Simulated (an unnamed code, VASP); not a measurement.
# AlGaN2 in VASP and in the unnamed code

```
CELL_PARAMETERS angstrom
-3.15062 0.00000 0.00000
0.00000 5.44525 0.00265
1.57531 -2.72509 -5.09321
ATOMIC_POSITIONS crystal
Al 0.00191 0.33396 0.00381
Al 0.74967 0.41571 0.49934
Ga 0.49896 0.83240 0.99792
Ga 0.25117 0.91931 0.50235
N 0.81485 0.15501 0.62970
N 0.30721 0.63393 0.61443
N 0.56207 0.23421 0.12413
N 0.06016 0.72147 0.12032
```

Alike in both runs: functional PBEsol; k mesh 6 × 6 × 6; occupations gaussian, width 0.1 eV; no spin polarisation.

The unnamed code relaxed the structure, and its values are those at the end. VASP's run is a single point on that final structure, the one shown.

```csv
,VASP,unnamed code
version,VASP 6.6.1,unnamed code
potentials or method,"VASP PAW PBE potentials, release 64 (Al, Ga_d, N)","scalar-relativistic, plane waves, PAW"
plane-wave cutoff (eV),600,420
valence electrons in the cell,52,52
```

VASP gave:

| Item | Value |
| --- | --- |
| gap on the k mesh at the Fermi level (eV) | 2.90 |
| least direct gap on the mesh (eV) | 2.90 |
| pressure (GPa) | -0.3 |
| rms of the force components (eV/Å) | 0.010 |

Problem. What did the unnamed code give for the same quantities?

Solution. gap on the k mesh at the Fermi level (eV): 2.88; least direct gap on the mesh (eV): 2.88; pressure (GPa): 0.0; rms of the force components (eV/Å): 0.008.

VASP's potentials were made for PBE, not for PBEsol, and the unnamed code warns of the same on its side. With one functional, cell and mesh, what is left measures potentials, basis and numerics.

Run times:

- unnamed code: 12 s of wall time on 8 threads of an Arm Neoverse V2, started by `dft run input.yaml --threads 8 --pin off --max-ram 22528MiB --backend cpu --events-out ev --progress --plain --runs-dir out`.

Each time is that of a single run on a shared host, so it is rough. The unnamed code's time covers its whole relaxation, of 5 steps. The unnamed code was a development build.
